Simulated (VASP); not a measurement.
# B8N9 (a cell with a defect) in VASP: relaxation of the atoms with PBE+D3(BJ)

Aim: the relaxation of the atoms of B8N9 (a cell with a defect) with PBE+D3(BJ).

All numbers are computed with VASP 6.6.1; they aren't measurements. Logs are shortened: lines on timing, memory, paths and dates and some standing lists are left out, and cuts for length are marked.

## (1) The cell of the first run

The cell holds a defect, 17 atoms: a = 5.112 Å, b = 5.112 Å, c = 5.112 Å, α = 60.00°, β = 60.00°, γ = 60.00°.

## (2) Relaxation of the atoms, PBE+D3(BJ), collinear spin

INCAR reads:

```
ALGO = Normal
EDIFF = 1E-6
EDIFFG = -0.03
ENCUT = 520
GGA = PE
IBRION = 2
ISIF = 2
ISMEAR = 0
ISPIN = 2
IVDW = 12
KPAR = 2
LASPH = True
LCHARG = False
LORBIT = 11
LREAL = Auto
LWAVE = False
MAGMOM = 0 0 0 0 0 0 0 0 0 0 0 0 0 0 0 0 1
NELM = 150
NSW = 80
PREC = Accurate
SIGMA = 0.02
```

KPOINTS reads:

```
k-points
0
Gamma
  3 3 3
```

POSCAR reads:

```
B8N9
1.0
    0.0000000000      3.6150000000      3.6150000000
    3.6150000000      0.0000000000      3.6150000000
    3.6150000000      3.6150000000      0.0000000000
B N
8 9
Direct
    0.0000000000      0.0000000000      0.0000000000
    0.0000000000      0.0000000000      0.5000000000
    0.0000000000      0.5000000000      0.0000000000
    0.0000000000      0.5000000000      0.5000000000
    0.5000000000      0.0000000000      0.0000000000
    0.5000000000      0.0000000000      0.5000000000
    0.5000000000      0.5000000000      0.0000000000
    0.5000000000      0.5000000000      0.5000000000
    0.1250000000      0.1250000000      0.1250000000
    0.1250000000      0.1250000000      0.6250000000
    0.1250000000      0.6250000000      0.1250000000
    0.1250000000      0.6250000000      0.6250000000
    0.6250000000      0.1250000000      0.1250000000
    0.6250000000      0.1250000000      0.6250000000
    0.6250000000      0.6250000000      0.1250000000
    0.6250000000      0.6250000000      0.6250000000
    0.3768643000      0.3675707000      0.3830849000
```

Potentials or basis: VASP PAW PBE potentials, release 64 (B, N).

Launch:

```
> cat potpaw_PBE.64/B/POTCAR potpaw_PBE.64/N/POTCAR > POTCAR
> mpirun -np 2 vasp_std > vasp.out
```

OUTCAR:

```text
EDIFF = 1E-6
   EDIFFG = -0.03
   ENCUT = 520
   GGA = PE
   IBRION = 2
   ISIF = 2
   ISMEAR = 0
   ISPIN = 2
   IVDW = 12
   LASPH = True
   LORBIT = 11
   LREAL = Auto
   NELM = 150
   NSW = 80
   PREC = Accurate
 IVDW          = 12

 ion  position               nearest neighbor table
   1  0.000  0.000  0.000-   9 1.57  10 1.57  11 1.57  13 1.57
   2  0.000  0.000  0.500-   9 1.57  10 1.57  12 1.57  14 1.57
   3  0.000  0.500  0.000-   9 1.57  11 1.57  12 1.57  15 1.57
   4  0.000  0.500  0.500-  10 1.57  11 1.57  12 1.57  16 1.57  17 1.57
   5  0.500  0.000  0.000-   9 1.57  13 1.57  14 1.57  15 1.57
   6  0.500  0.000  0.500-  17 1.53  13 1.57  14 1.57  16 1.57  10 1.57
   7  0.500  0.500  0.000-  11 1.57  13 1.57  15 1.57  16 1.57  17 1.60
   8  0.500  0.500  0.500-  17 1.56  14 1.57  15 1.57  16 1.57  12 1.57
   9  0.125  0.125  0.125-   1 1.57   2 1.57   3 1.57   5 1.57
  10  0.125  0.125  0.625-   1 1.57   2 1.57   4 1.57   6 1.57
  11  0.125  0.625  0.125-   1 1.57   3 1.57   4 1.57   7 1.57
  12  0.125  0.625  0.625-   2 1.57   3 1.57   4 1.57   8 1.57
  13  0.625  0.125  0.125-   1 1.57   5 1.57   6 1.57   7 1.57
  14  0.625  0.125  0.625-   2 1.57   5 1.57   6 1.57   8 1.57  17 1.77
  15  0.625  0.625  0.125-   3 1.57   5 1.57   7 1.57   8 1.57
  16  0.625  0.625  0.625-   4 1.57   6 1.57   7 1.57   8 1.57
  17  0.377  0.368  0.383-   6 1.53   8 1.56   4 1.57   7 1.60  14 1.77

  LATTYP: Found a face centered cubic cell.
 ALAT       =     7.2300000000

  Lattice vectors:

 A1 = (   0.0000000000,   3.6150000000,   3.6150000000)
 A2 = (   3.6150000000,   0.0000000000,   3.6150000000)
 A3 = (   3.6150000000,   3.6150000000,   0.0000000000)

Analysis of symmetry for initial positions (statically):
=====================================================================
 Subroutine PRICEL returns:
 Original cell was already a primitive cell.

 Routine SETGRP: Setting up the symmetry group for a
 face centered cubic supercell.

 Subroutine GETGRP returns: Found  1 space group operations
 (whereof  1 operations were pure point group operations)
 out of a pool of 48 trial point group operations.

The static configuration has the point symmetry C_1 .

Analysis of symmetry for dynamics (positions and initial velocities):
=====================================================================
 Subroutine PRICEL returns:
 Original cell was already a primitive cell.

 Routine SETGRP: Setting up the symmetry group for a
 face centered cubic supercell.

 Subroutine GETGRP returns: Found  1 space group operations
 (whereof  1 operations were pure point group operations)
 out of a pool of 48 trial point group operations.

The dynamic configuration has the point symmetry C_1 .

Analysis of structural, dynamic, and magnetic symmetry:
=====================================================================
 Subroutine PRICEL returns:
 Original cell was already a primitive cell.

 Routine SETGRP: Setting up the symmetry group for a
 face centered cubic supercell.

 Subroutine GETGRP returns: Found  1 space group operations
 (whereof  1 operations were pure point group operations)
 out of a pool of 48 trial point group operations.

The overall configuration has the point symmetry C_1 .

 Subroutine INISYM returns: Found  1 space group operations
 (whereof  1 operations are pure point group operations),
 and found     1 'primitive' translations

----------------------------------------------------------------------------------------

                                     Primitive cell

  volume of cell :      94.4833

  direct lattice vectors                    reciprocal lattice vectors
     0.000000000  3.615000000  3.615000000    -0.138312586  0.138312586  0.138312586
     3.615000000  0.000000000  3.615000000     0.138312586 -0.138312586  0.138312586
     3.615000000  3.615000000  0.000000000     0.138312586  0.138312586 -0.138312586

  length of vectors
     5.112382028  5.112382028  5.112382028     0.239564427  0.239564427  0.239564427

  position of ions in fractional coordinates (direct lattice)
     0.000000000  0.000000000  0.000000000
     0.000000000  0.000000000  0.500000000
     0.000000000  0.500000000  0.000000000
     0.000000000  0.500000000  0.500000000
[... 71 lines left out ...]
  0.000000 -0.333333  0.333333      2.000000
  0.333333  0.000000 -0.333333      2.000000
  0.333333  0.333333 -0.333333      2.000000
 -0.333333  0.333333 -0.333333      2.000000
  0.333333 -0.333333 -0.333333      2.000000
   k-points           NKPTS =     14   k-points in BZ     NKDIM =     14   number of bands    NBANDS=     44
   number of dos      NEDOS =    301   number of ions     NIONS =     17
   total plane-waves  NPLWV =  64000
   dimension x,y,z NGX =    40 NGY =   40 NGZ =   40
   dimension x,y,z NGXF=    80 NGYF=   80 NGZF=   80
   ions per type =               8   9
   NGX,Y,Z   is equivalent  to a cutoff of  13.01, 13.01, 13.01 a.u.
   NGXF,Y,Z  is equivalent  to a cutoff of  26.01, 26.01, 26.01 a.u.
 SYSTEM =  unknown system
   PREC   = accura    normal or accurate (medium, high low for compatibility)
   ISTART =      0    job   : 0-new  1-cont  2-samecut
   ICHARG =      2    charge: 1-file 2-atom 10-const
   ISPIN  =      2    spin polarized calculation?
   LNONCOLLINEAR =      F non collinear calculations
   LSORBIT =      F    spin-orbit coupling
   LASPH  =      T    aspherical Exc in radial PAW
   ENCUT  =  520.0 eV  38.22 Ry    6.18 a.u.   9.51  9.51  9.51*2*pi/ulx,y,z
   NELM   =    150;   NELMIN=  2; NELMDL= -5     # of ELM steps
   EDIFF  = 0.1E-05   stopping-criterion for ELM
   LREAL  =      T    real-space projection
   EDIFFG = -.3E-01   stopping-criterion for IOM
   NSW    =     80    number of steps for IOM
   IBRION =      2    ionic relax: 0-MD 1-quasi-New 2-CG
   NFREE  =      1    steps in history (QN), initial steepest desc. (CG)
   ISIF   =      2    stress and relaxation
   ISYM   =      2    0-nonsym 1-usesym 2-fastsym
   POTIM  = 0.5000    time-step for ionic-motion
   TEBEG  =    0.0;   TEEND  =   0.0 temperature during run
   PSTRESS=    0.0 pullay stress
   NELECT =      69.0000    total number of electrons
   NUPDOWN=      -1.0000    fix difference up-down
   EMIN   =  10.00;   EMAX   =-10.00  energy-range for DOS
   EFERMI =   0.00;   METHOD = LEGACY
   ISMEAR =     0;   SIGMA  =   0.02  broadening in eV -4-tet -1-fermi 0-gaus
   EFERMI_NEDOS =   21; number of points for ismear=-14 and -15
   IALGO  =     38    algorithm
   IMIX   =      4    mixing-type and parameters
     AMIX     =   0.40;   BMIX     =  1.00
     AMIX_MAG =   1.60;   BMIX_MAG =  1.00
  volume/ion in A,a.u.               =       5.56        37.51
  Fermi-wavevector in a.u.,A,eV,Ry     =   1.474256  2.785940 29.571319  2.173431
  Thomas-Fermi vector in A             =   2.589049
   LORBIT       =     11    0 simple, 1 ext, 2 COOP (PROOUT), +10 PAW based schemes
   GGA     = PE    functional components
   LHFCALC =     F    Hartree Fock is set to
   AEXX    =    0.0000 exact exchange contribution
   IVDW    =    12    specifies the selected vdW correction
   LEPSILON=     F    determine dielectric tensor
   LRPA    =     F    only Hartree local field effects (RPA)
 conjugate gradient relaxation of ions
 spin polarized calculation
 Gauss-broadening in eV      SIGMA  =   0.02
  energy-cutoff  :      520.00
  volume of cell :       94.48
 maximum number of plane-waves:      2637
 NGX is ok and might be reduce to    40

--------------------------------------- Ionic step        1  -------------------------------------------

 number of electron      68.9999992 magnetization       0.9259328

 Free energy of the ion-electron system (eV)
  ---------------------------------------------------
  ext. energy  EPLUGINS =         0.00000000
  ---------------------------------------------------
  free energy    TOTEN  =      -129.09739352 eV

  energy without entropy =     -129.09697555  energy(sigma->0) =     -129.09718453

------------------------ aborting loop because EDIFF is reached ----------------------------------------

 Edisp (eV)   -3.73382

 E8    (eV) :    -1.0948
[... 46 lines left out ...]
--------------------------------------- Ionic step        2  -------------------------------------------

 number of electron      68.9999999 magnetization       0.9259259

 E-fermi :   9.5373     XC(G=0): -13.1599

 val. band max:        9.5214657553   @ k =   0.3333   0.3333   0.0000
 cond. band min:       9.5432759786   @ k =   0.3333  -0.3333  -0.3333
 fundamental gap:      0.0218102232
 Fermi energy:         9.5373314241

 spin component 1

 k-point     1 :       0.0000    0.0000    0.0000
  band No.  band energies     occupation
      1     -13.6298      1.00000
      2      -9.1802      1.00000
      3      -8.8425      1.00000
      4      -8.8374      1.00000
      5      -8.8254      1.00000
      6      -8.1700      1.00000
[... 1411 lines left out ...]
  FREE ENERGIE OF THE ION-ELECTRON SYSTEM (eV)
  ---------------------------------------------------
  free  energy   TOTEN  =      -135.3594593228 eV

  energy  without entropy=     -135.3590414004  energy(sigma->0) =     -135.35925036

[... ionic steps 4 to 75 ...]

--------------------------------------- Ionic step       76  -------------------------------------------

 number of electron      68.9999995 magnetization       0.7777777

------------------------ aborting loop because EDIFF is reached ----------------------------------------
[... 105 lines left out ...]
--------------------------------------- Ionic step       78  -------------------------------------------

 number of electron      68.9999995 magnetization       0.7777777

 Free energy of the ion-electron system (eV)
  ---------------------------------------------------
  ext. energy  EPLUGINS =         0.00000000
  ---------------------------------------------------
  free energy    TOTEN  =      -136.64747550 eV

  energy without entropy =     -136.64657719  energy(sigma->0) =     -136.64702634

 E-fermi :  10.6704     XC(G=0): -13.1157

 val. band max:       10.6442304002   @ k =  -0.3333   0.3333   0.0000
 cond. band min:      10.6782613376   @ k =   0.3333  -0.3333  -0.3333
 fundamental gap:      0.0340309374
 Fermi energy:        10.6703927468

 spin component 1

 k-point     1 :       0.0000    0.0000    0.0000
  band No.  band energies     occupation
      1     -14.1212      1.00000
      2     -10.9483      1.00000
      3      -8.5992      1.00000
      4      -8.5777      1.00000
      5      -8.0137      1.00000
      6      -7.4310      1.00000
[... 1356 lines left out ...]
  FREE ENERGIE OF THE ION-ELECTRON SYSTEM (eV)
  ---------------------------------------------------
  free  energy   TOTEN  =      -140.3843368652 eV

  energy  without entropy=     -140.3834385556  energy(sigma->0) =     -140.38388771

 reached required accuracy - stopping structural energy minimisation

 total charge

# of ion       s       p       d       tot
------------------------------------------
    1        0.675   1.349   0.000   2.024
    2        0.735   1.580   0.000   2.316
    3        0.675   1.349   0.000   2.024
    4        0.675   1.349   0.000   2.024
    5        0.736   1.581   0.000   2.317
    6        0.736   1.582   0.000   2.318
[... 9 lines left out ...]
   16        1.213   2.738   0.000   3.951
   17        1.291   2.960   0.000   4.251
--------------------------------------------------
tot         16.787  37.123   0.000  53.910

 magnetization (x)

# of ion       s       p       d       tot
------------------------------------------
    1       -0.000  -0.001   0.000  -0.001
    2        0.001   0.015   0.000   0.016
    3       -0.000  -0.001   0.000  -0.001
    4       -0.000  -0.001   0.000  -0.001
    5        0.001   0.015   0.000   0.016
    6        0.001   0.015   0.000   0.016
[... 9 lines left out ...]
   16       -0.000   0.001   0.000   0.001
   17        0.007   0.219   0.000   0.226
--------------------------------------------------
tot          0.024   0.637   0.000   0.661
```

It took 1.6 h on 2 MPI ranks of Intel Xeon Platinum 8488C (Sapphire Rapids), shared host; peak memory 0.37 GiB.

What came out:

| Item | Value |
| --- | --- |
| Free energy | -140.3843 eV |
| Energy gained by relaxing | 444.3 meV/atom |
| Ionic steps | 78 |
| Pressure after relaxing | 48.4 GPa |
| Largest force after relaxing | 0.022 eV/Å |
| Net moment | 0.78 μB per cell |
| Site moments | B -0.00, +0.02 (each value once); N +0.00, +0.04, +0.03, +0.23 (each value once) μB |
| Valence electrons inside the program's atomic spheres | B 2.02, 2.32, 2.31 (each value once); N 3.95, 4.04, 3.98, 4.25 (each value once) |
| Dispersion energy per atom | -0.220 eV |

Forces in eV/Å, atoms in the order of the input:
```
B   -0.004 -0.018 -0.005
B    0.001  0.010 -0.011
B   -0.008 -0.007 -0.003
B   -0.004 -0.004  0.010
B   -0.012  0.013  0.006
B    0.006 -0.003  0.001
B    0.015  0.004 -0.005
B    0.006  0.012 -0.003
N   -0.003  0.006  0.001
N   -0.001  0.004  0.007
N   -0.005 -0.010  0.000
N    0.004  0.001  0.004
N    0.005  0.006  0.003
N   -0.006  0.006 -0.012
N    0.004  0.006  0.012
N    0.004 -0.008  0.001
N   -0.003 -0.021 -0.006
```

Step by step:
```
step  energy change (eV)  largest force (eV/Å)  pressure (GPa)
   1              0.0000                6.9681           49.12
   3             -2.5283                0.3993           45.18
   5             -2.5362                0.1513           45.45
   7             -2.5482                0.3981           45.35
   9             -2.8438                4.3751           44.26
  11             -3.0414                6.5006           43.86
  13             -3.0470                6.7551           43.84
  15             -3.0473                6.7635           43.84
  17             -3.0486                6.7963           43.84
  19             -3.0520                6.9227           43.83
  21             -3.0527                7.0058           43.83
  23             -3.0619                7.0095           43.81
  25             -3.1034                7.0234           43.73
  27             -3.2678                7.0343           43.40
  29             -3.8507                6.1570           42.50
  31             -4.0763                4.6184           42.63
  33             -4.3093                4.1222           42.71
  35             -5.2379                5.9874           45.15
  37             -5.7768                3.2705           44.70
  39             -6.8431                2.0466           45.02
  41             -7.0830                1.8154           45.87
  43             -7.2019                2.4450           46.55
  45             -7.2699                0.8001           46.79
  47             -7.3529                0.6297           47.70
  49             -7.2952                2.6346           49.07
  51             -7.4349                0.8816           48.18
  53             -7.4795                0.8634           48.22
  55             -7.5082                0.5026           48.28
  57             -7.5216                0.3136           48.19
  59             -7.5305                0.2617           48.16
  61             -7.5364                0.2644           48.30
  63             -7.5424                0.2957           48.44
  65             -7.5466                0.1762           48.42
  67             -7.5494                0.1605           48.37
  69             -7.5507                0.1285           48.44
  71             -7.5519                0.0995           48.45
  73             -7.5528                0.0640           48.47
  75             -7.5530                0.0761           48.44
  77             -7.5531                0.0359           48.45
  78             -7.5531                0.0220           48.45
```

Final structure:
```
B N
1.0
     0.00000    3.61500    3.61500
     3.61500    0.00000    3.61500
     3.61500    3.61500    0.00000
B N
8 9
Direct
  0.98895 0.01303 0.98972
  0.01496 0.99456 0.49738
  0.98892 0.50838 0.98924
  0.97936 0.51768 0.48489
  0.49659 0.99335 0.01532
  0.46449 0.02531 0.46606
  0.48438 0.51753 0.97955
  0.46538 0.54385 0.46417
  0.11549 0.13420 0.11612
  0.10952 0.14017 0.61218
  0.11041 0.63912 0.11092
  0.10921 0.63833 0.61177
  0.61138 0.14004 0.10996
  0.69697 0.05377 0.69747
  0.61136 0.63832 0.10921
  0.60523 0.64424 0.60545
  0.52427 0.22570 0.52369
```

Caveat: the k points lie up to 0.50 Å⁻¹ apart; a moment this small can come from the mesh or the smearing.
